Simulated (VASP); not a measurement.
# CoPtO2: single point with PBE

The system is CoPtO2.

```xyz
4
Lattice="1.3635 0.7872 5.7344 -1.3635 0.7872 5.7344 0.0000 -1.5745 5.7344" Properties=species:S:1:pos:R:3 pbc="T T T"
Co    0.0000    0.0000    8.6016
Pt    0.0000    0.0000    0.0000
O     0.0000    0.0000   15.2723
O     0.0000    0.0000    1.9310
```

| Item | Value |
| --- | --- |
| Program | VASP 6.6.1 |
| Task | single point |
| Functional | PBE |
| Potentials or basis | VASP PAW PBE potentials, release 64 (Co, Pt, O) |
| Cutoff | 520 eV |
| k mesh | 12 × 12 × 12 |
| Occupations | gaussian, width 0.05 eV |
| Spin | no spin polarisation |

- Pressure: 43.3 GPa
- Largest force: 0.249 eV/Å
- Band gap on the k mesh: zero (an odd number of electrons rules out a gap without spin polarisation)

Forces on the atoms (eV/Å):
```
Co   0.000  0.000  0.000
Pt   0.000  0.000  0.000
O    0.000  0.000  0.249
O    0.000  0.000 -0.249
```

Stress tensor (GPa, compression positive):
```
39.12  0.00  0.00
 0.00 39.12  0.00
 0.00  0.00 51.65
```

Levels at points of the mesh, in eV from the Fermi level:
```tsv
k point	band 14	band 15	band 16	band 17	band 18	band 19
(0.00, 0.00, 0.00)	-2.03	-2.03	-1.94	1.97	1.97	3.27
(0.50, 0.00, 0.00)	-1.34	-0.08	1.11	1.31	1.46	2.22
(0.50, 0.50, 0.00)	-1.36	-0.08	0.25	1.83	2.17	2.46
(0.50, 0.50, 0.50)	-1.19	-0.99	-0.99	1.43	1.43	4.38
```

Run time: 7.4 min on 1 thread of Intel(R) Xeon(R) 6975P-C (Granite Rapids) (shared host), peak memory 0.45 GiB.

Caveat: the cell stands under pressure; spin-orbit coupling is left out, which moves the levels of the heavy elements; an odd number of electrons without spin polarisation forces a metal; a magnetic or distorted state may lie lower; the run has no spin polarisation; semilocal functionals often make such compounds metallic where correlation or magnetic order opens a gap, which also shifts bond lengths. Spin polarisation is off, so any magnetic state and its effect on volume and gap are missing.
